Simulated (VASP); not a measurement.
# Se (P6/mmm) in VASP: a series of runs, part 2 of 2

VASP 6.6.1.

## Step 3: Single point, PBE

This run uses another cell than the first one, of 21.14 Å³/atom.

INCAR

```
  PREC = Accurate
  ENCUT = 500
  EDIFF = 1E-6
  ISMEAR = -1
  SIGMA = 0.1
  LREAL = F
  LASPH = T
  NELM = 120
  ALGO = Normal
  ISIF = 2
  LWAVE = F
  LCHARG = F
  GGA = PE
  NBANDS = 9
  GGA_COMPAT = F
```

KPOINTS

```
Automatic mesh
0
Gamma
  16 16 15
```

POSCAR

```
Se
1.0
    3.0537088355      0.0000000000      0.0000000000
   -1.5268544178      2.6445894273      0.0000000000
    0.0000000000      0.0000000000      2.6177749014
Se
1
Direct
    0.0000000000      0.0000000000      0.0000000000
```

Potentials or basis: VASP PAW PBE potentials, release 64 (Se).

Launch:

```bash
$ cat potpaw_PBE.64/Se/POTCAR > POTCAR
$ mpirun -np 1 vasp_std > vasp.out
```

OUTCAR:

```text
PREC = Accurate
   ENCUT = 500
   EDIFF = 1E-6
   ISMEAR = -1
   LREAL = F
   LASPH = T
   NELM = 120
   ISIF = 2
   GGA = PE

 ion  position               nearest neighbor table
   1  0.000  0.000  0.000-

  LATTYP: Found a hexagonal cell.
 ALAT       =     3.0537088355
 C/A-ratio  =     0.8572444337

  Lattice vectors:

 A1 = (   3.0537088355,   0.0000000000,   0.0000000000)
 A2 = (  -1.5268544178,   2.6445894273,   0.0000000000)
 A3 = (   0.0000000000,   0.0000000000,   2.6177749014)

[... 457 lines left out ...]
      1      -9.1360      2.00000
      2       0.0772      2.00000
      3       2.7963      2.00000
      4      10.0502      0.00000
      5      14.7985      0.00000
      6      17.0955      0.00000
      7      18.2597      0.00000
      8      22.7654      0.00000
      9      24.0369      0.00000

 [... further k-points ...]
[... 5 lines left out ...]
  --------------------------------------------------------------------------------------
  -------------------------------------------------------------------------------------
  Total        0.4264599      0.4264599      0.4313375     -0.0000000      0.0000000     -0.0000000
  in kB       32.3199440     32.3199440     32.6896045     -0.0000000      0.0000000     -0.0000000
  external PRESSURE =      32.4431642 kB  Pullay stress =       0.0000000 kB

 VOLUME and BASIS-vectors are now :
 -----------------------------------------------------------------------------
  energy-cutoff  :      500.00
  volume of cell :       21.14
      direct lattice vectors                 reciprocal lattice vectors
     3.053708836  0.000000000  0.000000000     0.327470644  0.189065265  0.000000000
    -1.526854418  2.644589427  0.000000000     0.000000000  0.378130529  0.000000000
     0.000000000  0.000000000  2.617774901     0.000000000  0.000000000  0.382003815

 POSITION                                       TOTAL-FORCE (eV/Angst)
 -----------------------------------------------------------------------------------
      0.00000      0.00000      0.00000        -0.000000      0.000000      0.000000
 -----------------------------------------------------------------------------------
    total drift:                               -0.000000      0.000000      0.000000

  FREE ENERGIE OF THE ION-ELECTRON SYSTEM (eV)
  ---------------------------------------------------
  free  energy   TOTEN  =        -3.1043374611 eV

  energy  without entropy=       -3.0815265032  energy(sigma->0) =       -3.09293198
```

OSZICAR:

```text
N       E                     dE             d eps       ncg     rms          rms(c)
DAV:   1     0.945428683852E+01    0.94543E+01   -0.27632E+03  4344   0.548E+02
DAV:   2    -0.283921131808E+01   -0.12293E+02   -0.11923E+02  5944   0.767E+01
DAV:   3    -0.310339762045E+01   -0.26419E+00   -0.26247E+00  5075   0.103E+01
DAV:   4    -0.310390320393E+01   -0.50558E-03   -0.50555E-03  5978   0.511E-01
DAV:   5    -0.310390359506E+01   -0.39113E-06   -0.39095E-06  5026   0.119E-02    0.367E+00
DAV:   6    -0.310362387282E+01    0.27972E-03   -0.22616E-03  5010   0.268E-01    0.220E+00
DAV:   7    -0.310433630641E+01   -0.71243E-03   -0.41881E-03  4808   0.381E-01    0.555E-02
DAV:   8    -0.310433494271E+01    0.13637E-05   -0.21590E-04  4797   0.914E-02    0.969E-03
DAV:   9    -0.310433710712E+01   -0.21644E-05   -0.36558E-06  5632   0.144E-02    0.588E-03
DAV:  10    -0.310433746112E+01   -0.35400E-06   -0.93260E-07  4727   0.665E-03
   1 F= -.31043375E+01 E0= -.30929320E+01  d E =-.228110E-01
```

It took 17 s on 1 thread of Intel Xeon (Emerald Rapids), shared host; peak memory 0.16 GiB.

Results:

```yaml
Free_energy: -3.1043 eV
Pressure: 3.2 GPa
Band_gap_on_the_k_mesh: zero (bands 3 and 4 overlap by 6.17 eV)
```

Levels at points of the mesh, in eV from the Fermi level:
```csv
k point,band 1,band 2,band 3,band 4,band 5,band 6,band 7
"(0.00, 0.00, 0.00)",-16.22,1.40,1.40,3.59,7.70,10.21,11.13
"(0.50, 0.00, 0.00)",-13.87,-6.72,-0.70,5.10,5.74,12.96,16.33
```

Caveat: the cell stands under pressure.

## Step 4: Single point, PBE (18.92 Å³/atom)

INCAR is that of step 3.

KPOINTS

```
regular mesh
0
Gamma
  16 16 15
```

POSCAR

```
Se
1.0
    2.9176024982      0.0000000000      0.0000000000
   -1.4588012491      2.5267178816      0.0000000000
    0.0000000000      0.0000000000      2.5658462254
Se
1
Direct
    0.0000000000      0.0000000000      0.0000000000
```

Potentials or basis: VASP PAW PBE potentials, release 64 (Se).

Launch:

```bash
$ cat potpaw_PBE.64/Se/POTCAR > POTCAR
$ mpirun -np 1 vasp_std > vasp.out
```

OUTCAR:

```text
PREC = Accurate
   ENCUT = 500
   EDIFF = 1E-6
   ISMEAR = -1
   LREAL = F
   LASPH = T
   NELM = 120
   ISIF = 2
   GGA = PE

 ion  position               nearest neighbor table
   1  0.000  0.000  0.000-

  LATTYP: Found a hexagonal cell.
 ALAT       =     2.9176024982
 C/A-ratio  =     0.8794365329

  Lattice vectors:

 A1 = (   2.9176024982,   0.0000000000,   0.0000000000)
 A2 = (  -1.4588012491,   2.5267178816,   0.0000000000)
[... 466 lines left out ...]
      8      24.3041      0.00000
      9      26.2104      0.00000

 [... further k-points ...]

------------------------ aborting loop because EDIFF is reached ----------------------------------------

  FORCE on cell =-STRESS in cart. coord.  units (eV):
  Direction    XX          YY          ZZ          XY          YZ          ZX
  --------------------------------------------------------------------------------------
  -------------------------------------------------------------------------------------
  Total        1.6802366      1.6802366      1.6985423      0.0000000     -0.0000000      0.0000000
  in kB      142.3205211    142.3205211    143.8710646      0.0000000     -0.0000000      0.0000000
  external PRESSURE =     142.8373689 kB  Pullay stress =       0.0000000 kB

 VOLUME and BASIS-vectors are now :
 -----------------------------------------------------------------------------
  energy-cutoff  :      500.00
  volume of cell :       18.92
      direct lattice vectors                 reciprocal lattice vectors
     2.917602498  0.000000000  0.000000000     0.342747170  0.197885171  0.000000000
    -1.458801249  2.526717882  0.000000000     0.000000000  0.395770342  0.000000000
     0.000000000  0.000000000  2.565846225     0.000000000  0.000000000  0.389734969

 POSITION                                       TOTAL-FORCE (eV/Angst)
 -----------------------------------------------------------------------------------
      0.00000      0.00000      0.00000         0.000000      0.000000      0.000000
 -----------------------------------------------------------------------------------
    total drift:                               -0.000000      0.000000      0.000000

  FREE ENERGIE OF THE ION-ELECTRON SYSTEM (eV)
  ---------------------------------------------------
  free  energy   TOTEN  =        -2.9905356847 eV

  energy  without entropy=       -2.9707585759  energy(sigma->0) =       -2.98064713
```

stdout:

```text
POSCAR found type information on POSCAR Se
 POSCAR found :  1 types and       1 ions
 scaLAPACK will be used
 LDA part: xc-table for (Slater+PW92), standard interpolation
 POSCAR, INCAR and KPOINTS ok, starting setup
 FFT: planning ... GRIDC
 FFT: planning ... GRID_SOFT
 FFT: planning ... GRID
 WAVECAR not read
 entering main loop
```

Wall time 12 s (1 thread of Intel Xeon 8481C, shared host); peak memory 0.16 GiB.

What came out:

```
Free energy            : -2.9905 eV
Pressure               : 14.3 GPa
Band gap on the k mesh : zero (bands 3 and 4 overlap by 7.28 eV)
```

Caveat: the cell stands under pressure.

## Step 5: Relaxation of shape and atoms at fixed volume, PBE

This run uses another cell than the first one, of 8.90 Å³/atom.

INCAR

```
SYSTEM = Se
PREC     = Accurate       ! precision mode
ENCUT    = 500            ! plane-wave cutoff, eV
EDIFF    = 1E-7           ! SCF threshold, eV
ISMEAR   = -1             ! smearing method
SIGMA    = 0.1            ! smearing width, eV
LREAL    = .False.        ! projectors in reciprocal space
LASPH    = .True.         ! aspherical terms in the spheres
NELM     = 120            ! most SCF steps
ALGO     = Normal         ! electronic algorithm
ISIF     = 4              ! what is computed and relaxed
LWAVE    = .False.        ! write WAVECAR
LCHARG   = .False.        ! write CHGCAR
GGA      = PE             ! functional
IBRION   = 2              ! ionic algorithm
NSW      = 50             ! ionic steps
EDIFFG   = -0.005         ! ionic threshold
GGA_COMPAT= .False.      
NELMIN   = 4
```

KPOINTS

```
Automatic mesh
0
Gamma
  16 16 15
  0 0 0
```

POSCAR

```
Se
1.0
    2.3077299384      0.0000000000      0.0000000000
   -1.1538649692      1.9985527517      0.0000000000
    0.0000000000      0.0000000000      1.9299851543
Se
1
Direct
    0.0000000000      0.0000000000      0.0000000000
```

Launch:

```bash
$ cat potpaw_PBE.64/Se/POTCAR > POTCAR
$ mpirun -np 1 vasp_std > vasp.out
```

It took 56 s on 1 thread of Intel Xeon 8481C, shared host; peak memory 0.12 GiB.

Results (log left out):

```
Free energy             : 4.6353 eV
Pressure after relaxing : 410.7 GPa
Band gap on the k mesh  : zero (bands 3 and 4 overlap by 19.91 eV)
```

Final structure:
```cif
data_structure
_symmetry_space_group_name_H-M 'P 1'
_symmetry_Int_Tables_number 1
_cell_length_a 2.2268
_cell_length_b 2.2268
_cell_length_c 2.0728
_cell_angle_alpha 90.000
_cell_angle_beta 90.000
_cell_angle_gamma 120.000
_cell_volume 8.90
loop_
_atom_site_label
_atom_site_type_symbol
_atom_site_fract_x
_atom_site_fract_y
_atom_site_fract_z
_atom_site_occupancy
Se1 Se 0.00000 0.00000 0.00000 1
```

Levels at points of the mesh, in eV from the Fermi level:
```csv
k point,band 1,band 2,band 3,band 4,band 5,band 6,band 7
"(0.00, 0.00, 0.00)",-28.67,4.46,7.20,7.58,7.58,13.33,13.33
"(0.50, 0.00, 0.00)",-19.19,-17.55,-0.43,4.55,12.26,17.93,18.25
```

## Step 6: Relaxation of shape and atoms at fixed volume, PBE

This run uses another cell than the first one, of 12.24 Å³/atom.

INCAR

```
SYSTEM = Se
  PREC = Accurate
  ENCUT = 500
  EDIFF = 1E-7
  ISMEAR = -1
  SIGMA = 0.1
  LREAL = .FALSE.
  LASPH = .TRUE.
  NELM = 120
  ALGO = Normal
  ISIF = 4
  LWAVE = .FALSE.
  LCHARG = .FALSE.
  GGA = PE
  IBRION = 2
  NSW = 50
  EDIFFG = -0.005
  GGA_COMPAT = .FALSE.
  NELMIN = 4
```

KPOINTS

```
regular mesh
0
G
  16 16 15
  0 0 0
```

POSCAR

```
Se
1.0
    2.5661727187      0.0000000000      0.0000000000
   -1.2830863593      2.2223707649      0.0000000000
    0.0000000000      0.0000000000      2.1461242791
Se
1
Direct
    0.0000000000      0.0000000000      0.0000000000
```

Potentials or basis: VASP PAW PBE potentials, release 64 (Se).

Launch:

```bash
$ cat potpaw_PBE.64/Se/POTCAR > POTCAR
$ mpirun -np 1 vasp_std > vasp.out
```

It took 2.1 min on 1 thread of Intel Xeon 8481C, shared host; peak memory 0.13 GiB.

The run converged. Its results:

```
Free energy               : -0.5297 eV
Energy gained by relaxing : 209.9 meV/atom
Ionic steps               : 19
Pressure after relaxing   : 141.5 GPa
Band gap on the k mesh    : zero (bands 3 and 4 overlap by 13.96 eV)
```

Step by step:
```tsv
step	energy change (eV)	largest force (eV/Å)	pressure (GPa)	volume (Å³)
1	0.0000	0.0000	149.46	12.24
2	0.2399	0.0000	156.71	12.24
3	-0.2074	0.0000	141.52	12.24
4	-0.2098	0.0000	141.52	12.24
5	-0.2099	0.0000	141.55	12.24
6	-0.2099	0.0000	141.55	12.24
7	-0.2099	0.0000	141.55	12.24
8	-0.2099	0.0000	141.55	12.24
9	-0.2099	0.0000	141.55	12.24
10	-0.2099	0.0000	141.55	12.24
11	-0.2099	0.0000	141.55	12.24
12	-0.2099	0.0000	141.55	12.24
13	-0.2099	0.0000	141.55	12.24
14	-0.2099	0.0000	141.55	12.24
15	-0.2099	0.0000	141.55	12.24
16	-0.2099	0.0000	141.55	12.24
17	-0.2099	0.0000	141.55	12.24
18	-0.2099	0.0000	141.55	12.24
19	-0.2099	0.0000	141.55	12.24
```

Final structure:
```xyz
1
Lattice="2.4835 0.0000 0.0000 -1.2418 2.1508 0.0000 0.0000 0.0000 2.2914" Properties=species:S:1:pos:R:3 pbc="T T T"
Se    0.0000    0.0000    0.0000
```

Levels at points of the mesh, in eV from the Fermi level:
```tsv
k point	band 1	band 2	band 3	band 4	band 5	band 6	band 7
(0.00, 0.00, 0.00)	-23.12	3.49	4.60	4.60	7.31	12.28	12.28
(0.50, 0.00, 0.00)	-16.77	-12.99	-0.63	4.80	8.25	16.13	16.45
```

## Step 7: The runs side by side

| task | cell | gap on the mesh (eV) | pressure (GPa) |
| --- | --- | --- | --- |
| single point | a = 2.918, b = 2.918, c = 2.566 Å, angles 90.0, 90.0, 120.0°, 1 atom | none | 14.3 |
| single point | a = 3.054, b = 3.054, c = 2.618 Å, angles 90.0, 90.0, 120.0°, 1 atom | none | 3.2 |
| relaxation of shape and atoms at fixed volume | relaxed from a = 2.308, b = 2.308, c = 1.930 Å, angles 90.0, 90.0, 120.0°, 1 atom | none | 410.7 |
| relaxation of shape and atoms at fixed volume | relaxed from a = 2.566, b = 2.566, c = 2.146 Å, angles 90.0, 90.0, 120.0°, 1 atom | none | 141.5 |

Alike in all rows: level PBE; potentials or basis VASP PAW PBE potentials, release 64 (Se); no spin polarisation; k mesh 16 × 16 × 15; cutoff (eV) 500; smearing fermi-dirac 0.1 eV.

Caveats: the cell stands under pressure (at least some runs).

Total energies depend on the potentials used, so only differences within one code and one set of settings carry meaning.
